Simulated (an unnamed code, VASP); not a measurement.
# MnO in VASP and in the unnamed code

INCAR

```
SYSTEM = MnO
PREC     = Accurate       ! precision mode
ENCUT    = 520            ! plane-wave cutoff, eV
EDIFF    = 1E-8           ! SCF threshold, eV
ISMEAR   = -1             ! smearing method
SIGMA    = 0.05           ! smearing width, eV
LREAL    = .False.        ! projectors in reciprocal space
LASPH    = .True.         ! aspherical terms in the spheres
NELM     = 150            ! most SCF steps
ALGO     = Normal         ! electronic algorithm
ISIF     = 2              ! what is computed and relaxed
LWAVE    = .False.        ! write WAVECAR
LCHARG   = .False.        ! write CHGCAR
ISPIN    = 2              ! spin polarisation
MAGMOM   = 4 4 0 0        ! initial moments
LORBIT   = 11             ! projections on sites
LMAXMIX  = 4              ! l up to which the mixer works
GGA      = PS             ! functional
LEFG     = .True.       
NBANDS   = 31             ! bands
```

Contents of KPOINTS:

```
regular mesh
0
Gamma
  14 14 8
  0 0 0
```

The input POSCAR:

```
MnO
1.0
    3.3940307253      0.0000000000      0.0000000000
   -1.6970153626      2.9393168293      0.0000000000
    0.0000000000      0.0000000000      5.4211666023
Mn O
2 2
Direct
    0.3333333333      0.6666666667      0.0109600000
    0.6666666667      0.3333333333      0.5109600000
    0.3333333333      0.6666666667      0.3754700000
    0.6666666667      0.3333333333      0.8754700000
```

Input for the unnamed code:

```yaml
crystal:
  lattice:
    - [3.3940307253, 0.0, 0.0]
    - [-1.6970153626, 2.9393168293, 0.0]
    - [0.0, 0.0, 5.4211666023]
  atoms:
    - { symbol: Mn, position: [0.3333333333, 0.6666666667, 0.01096], spin: 4.0 }
    - { symbol: Mn, position: [0.6666666667, 0.3333333333, 0.51096], spin: 4.0 }
    - { symbol: O, position: [0.3333333333, 0.6666666667, 0.37547] }
    - { symbol: O, position: [0.6666666667, 0.3333333333, 0.87547] }
magnetization:
  spin_polarized: true
kpoints:
  mp_grid: { grid: [14, 14, 8] }
scf:
  occupations: { method: fermi_dirac, width: 0.05 }
hamiltonian:
  xc: pbesol
  pseudopotentials: { kind: all_electron, datasets: crystal }
output:
  forces: true
  stress: true
  eigenvalues: true
  efg: { contact_densities: true }
```

Change from the starting cell: volume scaled by 1.02, crystal datasets.

Alike in both runs: task electric field gradients; functional PBEsol; k mesh 14 × 14 × 8; occupations fermi-dirac, width 0.05 eV; collinear spin.

```csv
,VASP,unnamed code
version,VASP 6.6.1,unnamed code
potentials or method,"VASP PAW PBE potentials, release 64 (Mn_pv, O), cutoff 520 eV","all-electron PAW with datasets made for the crystal, scalar-relativistic"
```

The unnamed code gave:

```
pressure (GPa)                                                : -1.6
traceless stress, the component that is largest in VASP (GPa) : 4.26
rms of the force components (eV/Å)                            : 0.312
net moment per atom (μB)                                      : 2.50
size of the moment on the site where the two differ most (μB) : 3.86
size of Vzz on the site where it differs most (V/Å²)          : 26.0
```

Task: Which values does VASP return?

Result: Pressure (GPa): -1.3; traceless stress, the component that is largest in VASP (GPa): 4.42; rms of the force components (eV/Å): 0.325; net moment per atom (μB): 2.50; size of the moment on the site where the two differ most (μB): 4.41; size of Vzz on the site where it differs most (V/Å²): 25.1.

VASP's potentials were made for PBE, not for PBEsol. Site moments also hang on the region over which each program counts them. Atom by atom the forces differ by 0.013 eV/Å (rms over components). The unnamed code ran all-electron here, and VASP with PAW potentials. The unnamed code's warnings: frozen core search ended.

Time and hardware:

|  | VASP | unnamed code |
| --- | --- | --- |
| wall time | not given | 133 s |
| run on | 1 core | 1 thread |
| processor | Intel Xeon Platinum 8259CL (Skylake/Cascade Lake) | Intel Xeon Platinum 8488C (Sapphire Rapids) |
| launch command | `mpirun -np 1 vasp_std > vasp.out` | `dft run input.yaml --threads 1 --pin off --max-ram 6144MiB --backend cpu --events-out ev --progress --plain --runs-dir out` |

Each time is that of a single run on a host shared with other jobs, which can slow it. A run may also have computed things that aren't shown. The unnamed code was a development build. These times show the scale of the cost.
